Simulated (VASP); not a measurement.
# Hf2Zr5B (P6/mmm) in VASP: single point with PBE

Aim: the single point of Hf2Zr5B with PBE.

All numbers are computed with VASP 6.6.1; they aren't measurements. Logs are shortened: lines on timing, memory, paths and dates and some standing lists are left out, and cuts for length are marked.

**1. The cell of the first run**

The structure is hexagonal, space group P6/mmm (No. 191). The conventional cell has a = 5.068 Å, b = 5.068 Å, c = 9.623 Å, α = 90.00°, β = 90.00°, γ = 120.00°. Zr (site symmetry 6/mmm) has 2 Hf at 2.63 Å within 3.5 Å. Zr (site symmetry 3m) has 6 Zr at 2.93 to 3.97 Å and 3 Hf at 2.93 Å and 3 B at 3.62 Å within 4.0 Å. Within 3.0 Å of Hf (site symmetry 6mm) lie 1 B at 2.18 Å and 7 Zr at 2.63 to 2.93 Å. Within 2.9 Å of B (site symmetry 6/mmm) lie 2 Hf at 2.18 Å.

The cell was generated, and may not be a known phase.

**2. Single point, PBE**

Contents of INCAR:

```
SYSTEM = Hf2Zr5B
ALGO = Normal ; EDIFF = 1E-6
ENCUT = 500 ; GGA = PE
GGA_COMPAT = .FALSE. ; ISIF = 2
ISMEAR = 0 ; LASPH = .TRUE.
LCHARG = .FALSE. ; LREAL = .FALSE.
LWAVE = .FALSE. ; NBANDS = 52
NELM = 120 ; PREC = Accurate
SIGMA = 0.2
```

Contents of KPOINTS:

```
k-points
0
G
  5 5 2
  0 0 0
```

Contents of POSCAR:

```
Hf2Zr5B
1.0
    5.0675367265      0.0000000000      0.0000000000
   -2.5337683632      4.3886155397      0.0000000000
    0.0000000000      0.0000000000      9.6230474957
Zr Hf B
5 2 1
Direct
    0.0000000000      0.0000000000      0.5000000000
    0.3333333333      0.6666666667      0.2211906912
    0.6666666667      0.3333333333      0.2211906912
    0.6666666667      0.3333333333      0.7788093088
    0.3333333333      0.6666666667      0.7788093088
    0.0000000000      0.0000000000      0.7733015208
    0.0000000000      0.0000000000      0.2266984792
    0.0000000000      0.0000000000      0.0000000000
```

Potentials or basis: VASP PAW PBE potentials, release 64 (Zr_sv, Hf_pv, B).

Launch:

```bash
$ cat potpaw_PBE.64/Zr_sv/POTCAR potpaw_PBE.64/Hf_pv/POTCAR potpaw_PBE.64/B/POTCAR > POTCAR
$ mpirun -np 1 vasp_std > vasp.out
```

OUTCAR:

```text
SYSTEM = Hf2Zr5B
   EDIFF = 1E-6
   ENCUT = 500
   GGA = PE
   ISIF = 2
   ISMEAR = 0
   LASPH = .TRUE.
   LREAL = .FALSE.
   NELM = 120
   PREC = Accurate

 ion  position               nearest neighbor table
   1  0.000  0.000  0.500-   6 2.63   7 2.63
   2  0.333  0.667  0.221-   3 2.93   3 2.93   3 2.93   7 2.93   7 2.93   7 2.93
   3  0.667  0.333  0.221-   2 2.93   2 2.93   2 2.93   7 2.93   7 2.93   7 2.93
   4  0.667  0.333  0.779-   5 2.93   5 2.93   5 2.93   6 2.93   6 2.93   6 2.93
   5  0.333  0.667  0.779-   4 2.93   4 2.93   4 2.93   6 2.93   6 2.93   6 2.93
   6  0.000  0.000  0.773-   8 2.18   1 2.63   5 2.93   4 2.93   5 2.93   4 2.93   4 2.93   5 2.93

   7  0.000  0.000  0.227-   8 2.18   1 2.63   3 2.93   2 2.93   2 2.93   3 2.93   3 2.93   2 2.93

   8  0.000  0.000  0.000-   6 2.18   7 2.18

  LATTYP: Found a hexagonal cell.
 ALAT       =     5.0675367265
 C/A-ratio  =     1.8989595962

  Lattice vectors:

 A1 = (   5.0675367265,   0.0000000000,   0.0000000000)
 A2 = (  -2.5337683632,   4.3886155397,   0.0000000000)
 A3 = (   0.0000000000,   0.0000000000,   9.6230474957)

Analysis of symmetry for initial positions (statically):
=====================================================================
 Subroutine PRICEL returns:
 Original cell was already a primitive cell.

 Routine SETGRP: Setting up the symmetry group for a
 hexagonal supercell.

 Subroutine GETGRP returns: Found 24 space group operations
 (whereof 24 operations were pure point group operations)
 out of a pool of 24 trial point group operations.

The static configuration has the point symmetry D_6h.

Analysis of symmetry for dynamics (positions and initial velocities):
=====================================================================
 Subroutine PRICEL returns:
 Original cell was already a primitive cell.

 Routine SETGRP: Setting up the symmetry group for a
 hexagonal supercell.

 Subroutine GETGRP returns: Found 24 space group operations
 (whereof 24 operations were pure point group operations)
 out of a pool of 24 trial point group operations.

The dynamic configuration has the point symmetry D_6h.

 Subroutine INISYM returns: Found 24 space group operations
 (whereof 24 operations are pure point group operations),
 and found     1 'primitive' translations

----------------------------------------------------------------------------------------

                                     Primitive cell

  volume of cell :     214.0115

  direct lattice vectors                    reciprocal lattice vectors
     5.067536727  0.000000000  0.000000000     0.197334534  0.113931147  0.000000000
    -2.533768363  4.388615540  0.000000000     0.000000000  0.227862293  0.000000000
     0.000000000  0.000000000  9.623047496     0.000000000  0.000000000  0.103917184

  length of vectors
     5.067536727  5.067536726  9.623047496     0.227862293  0.227862293  0.103917184

  position of ions in fractional coordinates (direct lattice)
     0.000000000  0.000000000  0.500000000
     0.333333333  0.666666667  0.221190691
     0.666666667  0.333333333  0.221190691
     0.666666667  0.333333333  0.778809309
     0.333333333  0.666666667  0.778809309
     0.000000000  0.000000000  0.773301521
     0.000000000  0.000000000  0.226698479
     0.000000000  0.000000000  0.000000000

  ion indices of the primitive-cell ions
   primitive index   ion index
                 1           1
                 2           2
                 3           3
                 4           4
                 5           5
                 6           6
                 7           7
                 8           8

----------------------------------------------------------------------------------------

 KPOINTS: k-points

Automatic generation of k-mesh.
 Grid dimensions read from file:
 generate k-points for:    5    5    2

 Generating k-lattice:

  Cartesian coordinates                     Fractional coordinates (reciprocal lattice)
     0.039466907  0.022786229  0.000000000     0.200000000 -0.000000000  0.000000000
     0.000000000  0.045572459  0.000000000     0.000000000  0.200000000  0.000000000
     0.000000000  0.000000000  0.051958592     0.000000000  0.000000000  0.500000000

  Length of vectors
     0.045572459  0.045572459  0.051958592

  Shift w.r.t. Gamma in fractional coordinates (k-lattice)
     0.000000000  0.000000000  0.000000000

 Subroutine IBZKPT returns following result:
 ===========================================

 Found     10 irreducible k-points:

 Following reciprocal coordinates:
            Coordinates               Weight
  0.000000  0.000000  0.000000      1.000000
  0.200000  0.000000  0.000000      6.000000
  0.400000  0.000000  0.000000      6.000000
  0.200000  0.200000  0.000000      6.000000
  0.400000  0.200000  0.000000      6.000000
  0.000000  0.000000  0.500000      1.000000
  0.200000  0.000000  0.500000      6.000000
  0.400000  0.000000  0.500000      6.000000
  0.200000  0.200000  0.500000      6.000000
  0.400000  0.200000  0.500000      6.000000
   k-points           NKPTS =     10   k-points in BZ     NKDIM =     10   number of bands    NBANDS=     52
   number of dos      NEDOS =    301   number of ions     NIONS =      8
   total plane-waves  NPLWV = 112000
   dimension x,y,z NGX =    40 NGY =   40 NGZ =   70
   dimension x,y,z NGXF=    80 NGYF=   80 NGZF=  140
   ions per type =               5   2   1
   NGX,Y,Z   is equivalent  to a cutoff of  13.12, 13.12, 12.09 a.u.
   NGXF,Y,Z  is equivalent  to a cutoff of  26.24, 26.24, 24.19 a.u.
 SYSTEM =  Hf2Zr5B
   PREC   = accura    normal or accurate (medium, high low for compatibility)
   ISTART =      0    job   : 0-new  1-cont  2-samecut
   ICHARG =      2    charge: 1-file 2-atom 10-const
   ISPIN  =      1    spin polarized calculation?
   LNONCOLLINEAR =      F non collinear calculations
   LSORBIT =      F    spin-orbit coupling
   LASPH  =      T    aspherical Exc in radial PAW
   ENCUT  =  500.0 eV  36.75 Ry    6.06 a.u.   9.24  9.24 17.55*2*pi/ulx,y,z
   NELM   =    120;   NELMIN=  2; NELMDL= -5     # of ELM steps
   EDIFF  = 0.1E-05   stopping-criterion for ELM
   LREAL  =      F    real-space projection
   EDIFFG = 0.1E-04   stopping-criterion for IOM
   NSW    =      0    number of steps for IOM
   IBRION =     -1    ionic relax: 0-MD 1-quasi-New 2-CG
   NFREE  =      0    steps in history (QN), initial steepest desc. (CG)
   ISIF   =      2    stress and relaxation
   ISYM   =      2    0-nonsym 1-usesym 2-fastsym
   POTIM  = 0.5000    time-step for ionic-motion
   TEBEG  =    0.0;   TEEND  =   0.0 temperature during run
   PSTRESS=    0.0 pullay stress
   NELECT =      83.0000    total number of electrons
   NUPDOWN=      -1.0000    fix difference up-down
   EMIN   =  10.00;   EMAX   =-10.00  energy-range for DOS
   EFERMI =   0.00;   METHOD = LEGACY
   ISMEAR =     0;   SIGMA  =   0.20  broadening in eV -4-tet -1-fermi 0-gaus
   EFERMI_NEDOS =   21; number of points for ismear=-14 and -15
   IALGO  =     38    algorithm
   IMIX   =      4    mixing-type and parameters
     AMIX     =   0.40;   BMIX     =  1.00
     AMIX_MAG =   1.60;   BMIX_MAG =  1.00
  volume/ion in A,a.u.               =      26.75       180.53
  Fermi-wavevector in a.u.,A,eV,Ry     =   1.193865  2.256077 19.392565  1.425313
  Thomas-Fermi vector in A             =   2.329869
   LORBIT       =      0    0 simple, 1 ext, 2 COOP (PROOUT), +10 PAW based schemes
   GGA     = PE    functional components
   LHFCALC =     F    Hartree Fock is set to
   AEXX    =    0.0000 exact exchange contribution
   IVDW    =     0    specifies the selected vdW correction
   LEPSILON=     F    determine dielectric tensor
   LRPA    =     F    only Hartree local field effects (RPA)
 non-spin polarized calculation
 Gauss-broadening in eV      SIGMA  =   0.20
  energy-cutoff  :      500.00
  volume of cell :      214.01
 maximum number of plane-waves:      5448
 NGX is ok and might be reduce to    40

 number of electron      83.0000001 magnetization

 Free energy of the ion-electron system (eV)
  ---------------------------------------------------
  ext. energy  EPLUGINS =         0.00000000
  ---------------------------------------------------
  free energy    TOTEN  =       -60.05136349 eV

  energy without entropy =      -59.91674650  energy(sigma->0) =      -59.98405500

 E-fermi :   5.2208     XC(G=0):  -9.8015

 val. band max:        5.2064443342   @ k =   0.4000   0.0000   0.5000
 cond. band min:       5.2379890745   @ k =   0.4000   0.0000   0.0000
 fundamental gap:      0.0315447403
 Fermi energy:         5.2207524127

 k-point     1 :       0.0000    0.0000    0.0000
  band No.  band energies     occupation
      1     -44.3163      2.00000
      2     -43.6703      2.00000
      3     -43.6698      2.00000
      4     -43.4733      2.00000
      5     -43.4729      2.00000
      6     -24.6588      2.00000
[... 44 lines left out ...]
     51       6.6375      0.00000
     52       6.6379      0.00000

 k-point     2 :       0.2000    0.0000    0.0000
  band No.  band energies     occupation
      1     -44.3163      2.00000
      2     -43.6545      2.00000
      3     -43.6540      2.00000
      4     -43.4902      2.00000
      5     -43.4898      2.00000
      6     -24.6574      2.00000
[... 44 lines left out ...]
     51       6.5576      0.00000
     52       6.5700      0.00000

 k-point     3 :       0.4000    0.0000    0.0000
  band No.  band energies     occupation
      1     -44.3162      2.00000
      2     -43.6172      2.00000
      3     -43.6167      2.00000
      4     -43.5292      2.00000
      5     -43.5287      2.00000
      6     -24.6552      2.00000
[... 44 lines left out ...]
     51       6.8763      0.00000
     52       7.1616      0.00000

 k-point     4 :       0.2000    0.2000    0.0000
  band No.  band energies     occupation
      1     -44.3162      2.00000
      2     -43.6264      2.00000
      3     -43.6259      2.00000
      4     -43.5196      2.00000
      5     -43.5192      2.00000
      6     -24.6557      2.00000
[... 44 lines left out ...]
     51       6.9391      0.00000
     52       7.4465      0.00000

 k-point     5 :       0.4000    0.2000    0.0000
  band No.  band energies     occupation
      1     -44.3162      2.00000
      2     -43.5940      2.00000
      3     -43.5936      2.00000
      4     -43.5529      2.00000
      5     -43.5524      2.00000
      6     -24.6546      2.00000
[... 44 lines left out ...]
     51       6.9126      0.00000
     52       7.1268      0.00000

 k-point     6 :       0.0000    0.0000    0.5000
  band No.  band energies     occupation
      1     -44.3163      2.00000
      2     -43.6703      2.00000
      3     -43.6698      2.00000
      4     -43.4733      2.00000
      5     -43.4729      2.00000
      6     -24.6610      2.00000
[... 44 lines left out ...]
     51       6.7328      0.00000
     52       6.7454      0.00000

 k-point     7 :       0.2000    0.0000    0.5000
  band No.  band energies     occupation
      1     -44.3163      2.00000
      2     -43.6545      2.00000
      3     -43.6540      2.00000
      4     -43.4902      2.00000
      5     -43.4898      2.00000
      6     -24.6596      2.00000
[... 44 lines left out ...]
     51       6.5014      0.00000
     52       7.0106      0.00000

 k-point     8 :       0.4000    0.0000    0.5000
  band No.  band energies     occupation
      1     -44.3162      2.00000
      2     -43.6172      2.00000
      3     -43.6167      2.00000
      4     -43.5292      2.00000
      5     -43.5287      2.00000
      6     -24.6573      2.00000
[... 44 lines left out ...]
     51       6.9120      0.00000
     52       7.2534      0.00000

 k-point     9 :       0.2000    0.2000    0.5000
  band No.  band energies     occupation
      1     -44.3162      2.00000
      2     -43.6264      2.00000
      3     -43.6260      2.00000
      4     -43.5196      2.00000
      5     -43.5192      2.00000
      6     -24.6578      2.00000
[... 44 lines left out ...]
     51       7.0344      0.00000
     52       7.1107      0.00000

 k-point    10 :       0.4000    0.2000    0.5000
  band No.  band energies     occupation
      1     -44.3162      2.00000
      2     -43.5940      2.00000
      3     -43.5936      2.00000
      4     -43.5529      2.00000
      5     -43.5524      2.00000
      6     -24.6566      2.00000
[... 44 lines left out ...]
     51       7.4532      0.00000
     52       7.5187      0.00000

------------------------ aborting loop because EDIFF is reached ----------------------------------------

  FORCE on cell =-STRESS in cart. coord.  units (eV):
  Direction    XX          YY          ZZ          XY          YZ          ZX
  --------------------------------------------------------------------------------------
  -------------------------------------------------------------------------------------
  Total        0.9209165      0.9209165      0.3479293      0.0000000     -0.0000000     -0.0000000
  in kB        6.8943569      6.8943569      2.6047405      0.0000000     -0.0000000     -0.0000000
  external PRESSURE =       5.4644847 kB  Pullay stress =       0.0000000 kB

 VOLUME and BASIS-vectors are now :
 -----------------------------------------------------------------------------
  energy-cutoff  :      500.00
  volume of cell :      214.01
      direct lattice vectors                 reciprocal lattice vectors
     5.067536727  0.000000000  0.000000000     0.197334534  0.113931147  0.000000000
    -2.533768363  4.388615540  0.000000000     0.000000000  0.227862293  0.000000000
     0.000000000  0.000000000  9.623047496     0.000000000  0.000000000  0.103917184

 POSITION                                       TOTAL-FORCE (eV/Angst)
 -----------------------------------------------------------------------------------
      0.00000      0.00000      4.81152         0.000000      0.000000      0.000000
     -0.00000      2.92574      2.12853        -0.000000     -0.000000      0.013853
      2.53377      1.46287      2.12853         0.000000      0.000000      0.013853
      2.53377      1.46287      7.49452        -0.000000      0.000000     -0.013853
     -0.00000      2.92574      7.49452        -0.000000     -0.000000     -0.013853
      0.00000      0.00000      7.44152         0.000000      0.000000     -0.063128
      0.00000      0.00000      2.18153         0.000000     -0.000000      0.063128
      0.00000      0.00000      0.00000         0.000000      0.000000      0.000000
 -----------------------------------------------------------------------------------
    total drift:                                0.000000     -0.000000      0.000000

  FREE ENERGIE OF THE ION-ELECTRON SYSTEM (eV)
  ---------------------------------------------------
  free  energy   TOTEN  =       -60.0513634933 eV

  energy  without entropy=      -59.9167465025  energy(sigma->0) =      -59.98405500
```

Run time: 3.3 min. Hardware: 1 thread of Intel Xeon 8481C, shared host; peak memory 0.37 GiB.

Results:

```yaml
Free_energy: -60.0514 eV
Pressure: 0.5 GPa
Largest_force: 0.063 eV/Å
Band_gap_on_the_k_mesh: zero (an odd number of electrons rules out a gap without spin polarisation)
```

Forces in eV/Å, atoms in the order of the input:
```
Zr   0.000  0.000  0.000
Zr   0.000  0.000  0.014
Zr   0.000  0.000  0.014
Zr   0.000  0.000 -0.014
Zr   0.000  0.000 -0.014
Hf   0.000  0.000 -0.063
Hf   0.000  0.000  0.063
B    0.000  0.000  0.000
```

Caveat: spin-orbit coupling is left out, which moves the levels of the heavy elements.

The gap in the log of VASP goes by the Fermi energy; the results here count the filled bands.